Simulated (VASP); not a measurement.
Input of a VASP 6.6.1 run:

INCAR

```
ALGO = Normal ; DIPOL = 0.5 0.5 0.367
EDIFF = 1E-6 ; ENCUT = 520
GGA = PE ; GGA_COMPAT = False
IDIPOL = 3 ; ISIF = 2
ISMEAR = 0 ; IVDW = 12
LASPH = True ; LCHARG = False
LDIPOL = True ; LREAL = False
LWAVE = False ; NBANDS = 16
NELM = 120 ; NELMDL = -8
PREC = Accurate ; SIGMA = 0.05
```

KPOINTS

```
k-points
0
Gamma
  9 9 1
```

POSCAR

```
MgO
1.0
    3.2942177689      0.0000000000      0.0000000000
   -1.6471088845      2.8528762735      0.0000000000
    0.0000000000      0.0000000000     17.5000000000
Mg O
2 2
Direct
    0.3333333333      0.6666666667      0.2571428571
    0.5000000000      1.3333333333      0.4771428571
    0.6666666667      0.3333333333      0.2571428571
    0.1666666667      1.6666666667      0.4771428571
```

Potentials or basis: VASP PAW PBE potentials, release 64 (Mg, O).

Command:

```sh
$ cat potpaw_PBE.64/Mg/POTCAR potpaw_PBE.64/O/POTCAR > POTCAR
$ mpirun -np 1 vasp_std > vasp.out
```

What does it give for the largest force?

0.162 eV/Å.

Predict the band gap on the k mesh.

3.00 eV (least direct gap 3.35 eV).

Predict the dispersion energy per atom.

-0.111 eV.

Forces in eV/Å, atoms in the order of the input:
```
Mg  -0.025  0.006  0.160
Mg   0.025 -0.006 -0.160
O   -0.029 -0.005  0.008
O    0.029  0.005 -0.008
```

Caveat: the cell differs from its parent crystal (layers slid over each other).

The PBE+D3(BJ) single point behind this (4 atoms in its input) took 2.6 min on one MPI rank of Intel Xeon (Emerald Rapids). The host was shared with other jobs, which can slow a run.
